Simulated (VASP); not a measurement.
# Ta2Si in VASP: notebook

Runs on Ta2Si. Level: PBEsol. Tasks: single point.

Program: VASP 6.6.1. These are calculated values, not measurements. Logs are shortened: lines on timing, memory, paths and dates and some standing lists are left out, and cuts for length are marked.

## 1. The cell of the first run

It takes space group Imm2 (No. 44, orthorhombic). Conventional cell: a = 4.235 Å, b = 4.235 Å, c = 5.989 Å, α = 90.00°, β = 90.00°, γ = 90.00°. Within 3.4 Å of Ta (site symmetry mm2) lie 4 Si at 2.59 Å and 6 Ta at 2.91 to 3.07 Å. Within 3.4 Å of Ta (site symmetry mm2) lie 4 Si at 2.55 to 2.64 Å and 6 Ta at 2.91 to 3.07 Å. Si (site symmetry mm2) has 8 Ta at 2.55 to 2.64 Å within 3.4 Å.

## 2. Single point, PBEsol (atom 2 (Ta) moved 0.08 Å along z)

The input, INCAR:

```
SYSTEM = Ta2Si
  PREC = Accurate
  ENCUT = 520
  EDIFF = 1E-6
  ISMEAR = 0
  SIGMA = 0.05
  LREAL = .FALSE.
  LASPH = .TRUE.
  NELM = 80
  ALGO = Fast
  ISIF = 2
  LWAVE = .FALSE.
  LCHARG = .TRUE.
  GGA = PS
  LELF = .TRUE.
  LVHAR = .TRUE.
  NBANDS = 20
```

The input, KPOINTS:

```
Automatic mesh
0
G
  10 10 10
  0 0 0
```

The input, POSCAR:

```
Ta2Si
1.0
    0.0000000000      2.9945438870      2.9945438870
    2.9945438870      0.0000000000      2.9945438870
    2.9945438870      2.9945438870      0.0000000000
Ta Si
2 1
Direct
    0.2500000000      0.2500000000      0.2500000000
    0.7633576269      0.7633576269      0.7366423731
    0.0000000000      0.0000000000      0.0000000000
```

Potentials or basis: VASP PAW PBE potentials, release 64 (Ta_pv, Si).

Started as:

```bash
cat potpaw_PBE.64/Ta_pv/POTCAR potpaw_PBE.64/Si/POTCAR > POTCAR
mpirun -np 1 vasp_std > vasp.out
```

OUTCAR:

```text
SYSTEM = Ta2Si
   PREC = Accurate
   ENCUT = 520
   EDIFF = 1E-6
   ISMEAR = 0
   LREAL = .FALSE.
   LASPH = .TRUE.
   NELM = 80
   ISIF = 2
   GGA = PS

 ion  position               nearest neighbor table
   1  0.250  0.250  0.250-   3 2.59   3 2.59   3 2.59   3 2.59   2 2.91   2 3.00   2 3.00   2 3.00
                             2 3.00   2 3.07
   2  0.763  0.763  0.737-   3 2.55   3 2.55   3 2.64   3 2.64   1 2.91   1 3.00   1 3.00   1 3.00
                             1 3.00   1 3.07
   3  0.000  0.000  0.000-   2 2.55   2 2.55   1 2.59   1 2.59   1 2.59   1 2.59   2 2.64   2 2.64

  LATTYP: Found a face centered cubic cell.
 ALAT       =     5.9890877740

  Lattice vectors:

 A1 = (   0.0000000000,   2.9945438870,   2.9945438870)
 A2 = (   2.9945438870,   0.0000000000,   2.9945438870)
 A3 = (   2.9945438870,   2.9945438870,   0.0000000000)

Analysis of symmetry for initial positions (statically):
=====================================================================
 Subroutine PRICEL returns:
 Original cell was already a primitive cell.

 Routine SETGRP: Setting up the symmetry group for a
 face centered cubic supercell.

 Subroutine GETGRP returns: Found  4 space group operations
 (whereof  4 operations were pure point group operations)
 out of a pool of 48 trial point group operations.

The static configuration has the point symmetry C_2v.

Analysis of symmetry for dynamics (positions and initial velocities):
=====================================================================
 Subroutine PRICEL returns:
 Original cell was already a primitive cell.

 Routine SETGRP: Setting up the symmetry group for a
 face centered cubic supercell.

 Subroutine GETGRP returns: Found  4 space group operations
 (whereof  4 operations were pure point group operations)
 out of a pool of 48 trial point group operations.

The dynamic configuration has the point symmetry C_2v.

 Subroutine INISYM returns: Found  4 space group operations
 (whereof  4 operations are pure point group operations),
 and found     1 'primitive' translations

----------------------------------------------------------------------------------------

                                     Primitive cell

  volume of cell :      53.7059

  direct lattice vectors                    reciprocal lattice vectors
     0.000000000  2.994543887  2.994543887    -0.166970336  0.166970336  0.166970336
     2.994543887  0.000000000  2.994543887     0.166970336 -0.166970336  0.166970336
[... 80 lines left out ...]
   ICHARG =      2    charge: 1-file 2-atom 10-const
   ISPIN  =      1    spin polarized calculation?
   LNONCOLLINEAR =      F non collinear calculations
   LSORBIT =      F    spin-orbit coupling
   LASPH  =      T    aspherical Exc in radial PAW
   ENCUT  =  520.0 eV  38.22 Ry    6.18 a.u.   7.87  7.87  7.87*2*pi/ulx,y,z
   NELM   =     80;   NELMIN=  2; NELMDL= -5     # of ELM steps
   EDIFF  = 0.1E-05   stopping-criterion for ELM
   LREAL  =      F    real-space projection
   EDIFFG = 0.1E-04   stopping-criterion for IOM
   NSW    =      0    number of steps for IOM
   IBRION =     -1    ionic relax: 0-MD 1-quasi-New 2-CG
   NFREE  =      0    steps in history (QN), initial steepest desc. (CG)
   ISIF   =      2    stress and relaxation
   ISYM   =      2    0-nonsym 1-usesym 2-fastsym
   POTIM  = 0.5000    time-step for ionic-motion
   TEBEG  =    0.0;   TEEND  =   0.0 temperature during run
   PSTRESS=    0.0 pullay stress
   NELECT =      26.0000    total number of electrons
   NUPDOWN=      -1.0000    fix difference up-down
   EMIN   =  10.00;   EMAX   =-10.00  energy-range for DOS
   EFERMI =   0.00;   METHOD = LEGACY
   ISMEAR =     0;   SIGMA  =   0.05  broadening in eV -4-tet -1-fermi 0-gaus
   EFERMI_NEDOS =   21; number of points for ismear=-14 and -15
   IALGO  =     68    algorithm
   IMIX   =      4    mixing-type and parameters
     AMIX     =   0.40;   BMIX     =  1.00
     AMIX_MAG =   1.60;   BMIX_MAG =  1.00
  volume/ion in A,a.u.               =      17.90       120.81
  Fermi-wavevector in a.u.,A,eV,Ry     =   1.285460  2.429167 22.482371  1.652408
  Thomas-Fermi vector in A             =   2.417593
   LORBIT       =      0    0 simple, 1 ext, 2 COOP (PROOUT), +10 PAW based schemes
   GGA     = PS    functional components
   LHFCALC =     F    Hartree Fock is set to
   AEXX    =    0.0000 exact exchange contribution
   IVDW    =     0    specifies the selected vdW correction
   LEPSILON=     F    determine dielectric tensor
   LRPA    =     F    only Hartree local field effects (RPA)
 non-spin polarized calculation
 RMM-DIIS sequential band-by-band and
 Gauss-broadening in eV      SIGMA  =   0.05
  energy-cutoff  :      520.00
  volume of cell :       53.71
 maximum number of plane-waves:      1460
   NGX = 15   NGY = 15   NGZ = 15

 number of electron      25.9999998 magnetization

 Free energy of the ion-electron system (eV)
  ---------------------------------------------------
  ext. energy  EPLUGINS =         0.00000000
  ---------------------------------------------------
  free energy    TOTEN  =       -30.59781964 eV

  energy without entropy =      -30.59549825  energy(sigma->0) =      -30.59665895

 E-fermi :   6.4245     XC(G=0): -11.8362

 val. band max:        6.4241865615   @ k =  -0.4000   0.3000   0.5000
 cond. band min:       6.4327591763   @ k =   0.1000  -0.3000  -0.1000
 fundamental gap:      0.0085726148
 Fermi energy:         6.4245433310

 k-point     1 :       0.0000    0.0000    0.0000
  band No.  band energies     occupation
      1     -28.2521      2.00000
      2     -28.2508      2.00000
      3     -28.2343      2.00000
      4     -27.8450      2.00000
      5     -27.8235      2.00000
      6     -27.8201      2.00000
[... 541 lines left out ...]
     19      12.1929      0.00000
     20      13.0198      0.00000

 [... further k-points ...]
[... 5 lines left out ...]
  --------------------------------------------------------------------------------------
  -------------------------------------------------------------------------------------
  Total        0.1857042      0.1857042      0.2420569      0.5526026      0.0000000      0.0000000
  in kB        5.5400053      5.5400053      7.2211453     16.4854764      0.0000000      0.0000000
  external PRESSURE =       6.1003853 kB  Pullay stress =       0.0000000 kB

 VOLUME and BASIS-vectors are now :
 -----------------------------------------------------------------------------
  energy-cutoff  :      520.00
  volume of cell :       53.71
      direct lattice vectors                 reciprocal lattice vectors
     0.000000000  2.994543887  2.994543887    -0.166970336  0.166970336  0.166970336
     2.994543887  0.000000000  2.994543887     0.166970336 -0.166970336  0.166970336
     2.994543887  2.994543887  0.000000000     0.166970336  0.166970336 -0.166970336

 POSITION                                       TOTAL-FORCE (eV/Angst)
 -----------------------------------------------------------------------------------
      1.49727      1.49727      1.49727        -0.000000     -0.000000      0.140012
      4.49182      4.49182      4.57182         0.000000      0.000000     -0.660392
      0.00000      0.00000      0.00000         0.000000      0.000000      0.520380
 -----------------------------------------------------------------------------------
    total drift:                               -0.000000     -0.000000     -0.000131

  FREE ENERGIE OF THE ION-ELECTRON SYSTEM (eV)
  ---------------------------------------------------
  free  energy   TOTEN  =       -30.5978196376 eV

  energy  without entropy=      -30.5954982531  energy(sigma->0) =      -30.59665895
```

stdout:

```text
POSCAR found type information on POSCAR TaSi
 POSCAR found :  2 types and       3 ions
 scaLAPACK will be used
 -----------------------------------------------------------------------------
|                                                                             |
|                                                                             |
|     You enforced a specific xc type in the INCAR file but a different       |
|     I HOPE YOU KNOW WHAT YOU ARE DOING!                                     |
|                                                                             |
 -----------------------------------------------------------------------------

 LDA part: xc-table for (Slater+PW92), standard interpolation
 POSCAR, INCAR and KPOINTS ok, starting setup
 FFT: planning ... GRIDC
 FFT: planning ... GRID_SOFT
 FFT: planning ... GRID
 WAVECAR not read
 entering main loop
```

Wall time 96 s (1 thread of Intel Xeon 6975P-C (Granite Rapids), shared host); peak memory 0.3 GiB.

Results:

| Quantity | Value |
| --- | --- |
| Free energy | -30.5978 eV |
| Pressure | 0.6 GPa |
| Largest force | 0.660 eV/Å |
| Band gap on the k mesh | zero (band 13 reaches 8.67 eV, above the bottom of band 14 at 5.90 eV) |

Forces in eV/Å, atoms in the order of the input:
```
Ta   0.000  0.000  0.140
Ta   0.000  0.000 -0.660
Si   0.000  0.000  0.520
```

Stress tensor (GPa, compression positive):
```
0.55 1.65 0.00
1.65 0.55 0.00
0.00 0.00 0.72
```

Caveat: the cell differs from its parent crystal (atom 2 (Ta) moved 0.08 Å along z); the PAW data sets were made with another functional, which shifts forces and pressure a little; spin-orbit coupling is left out, which moves the levels of the heavy elements.

[end of part 1 of 2]
